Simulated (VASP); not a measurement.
Set up this calculation in VASP 6.6.1, as the native input.

| Item | Value |
| --- | --- |
| Task | single point |
| Functional | PBEsol |
| Potentials or basis | VASP PAW PBE potentials, release 64 (Rh_pv) |
| Cutoff | 520 eV |
| k mesh | 18 × 18 × 12 |
| Occupations | gaussian, width 0.15 eV |
| Spin | no spin polarisation |
| Dipole correction | no |
| Further INCAR settings | ALGO = Fast; EDIFF = 1e-07; NBANDS = 22 |

The structure of Rh lies in POSCAR:

```
Rh
1.0
    2.7309790422      0.0000000000      0.0000000000
   -1.3654895211      2.3650972278      0.0000000000
    0.0000000000      0.0000000000      4.4284890000
Rh
2
Direct
    0.6202382916      0.4601780129      0.7500000000
    0.3333333333      0.6666666667      0.2500000000
```

This cell differs from its parent crystal: atom 1 (Rh) moved by (-0.300, +0.300) A along x and y.

These files were run (other wordings do the same):

INCAR

```
SYSTEM = Rh
ALGO     = Fast           ! electronic algorithm
EDIFF    = 1E-7           ! SCF threshold, eV
ENCUT    = 520            ! plane-wave cutoff, eV
GGA      = PS             ! functional
ISIF     = 2              ! what is computed and relaxed
ISMEAR   = 0              ! smearing method
LASPH    = .TRUE.         ! aspherical terms in the spheres
LCHARG   = .TRUE.         ! write CHGCAR
LELF     = .TRUE.         ! ELF
LREAL    = .FALSE.        ! projectors in reciprocal space
LVHAR    = .TRUE.       
LWAVE    = .FALSE.        ! write WAVECAR
NBANDS   = 22             ! bands
NELM     = 80             ! most SCF steps
PREC     = Accurate       ! precision mode
SIGMA    = 0.15           ! smearing width, eV
```

KPOINTS

```
k-points
0
G
  18 18 12
  0 0 0
```

Potentials or basis: VASP PAW PBE potentials, release 64 (Rh_pv).

Run with:

```bash
$ cat potpaw_PBE.64/Rh_pv/POTCAR > POTCAR
$ mpirun -np 1 vasp_std > vasp.out
```

Results of the run:

```yaml
Pressure: -8.2 GPa
Largest_force: 1.284 eV/Å
Band_gap_on_the_k_mesh: zero (bands 15 and 16 overlap by 2.63 eV)
```

Caveat: the cell differs from its parent crystal (atom 1 (Rh) moved by (-0.300, +0.300) A along x and y); the stress differs along the axes, from -13 to -1 GPa; the PAW data sets were made with another functional, which shifts forces and pressure a little.

It took 6.5 min on 1 thread of AMD EPYC 9R45 96-Core Processor (Zen 5), on a shared host, peak memory 0.57 GiB.
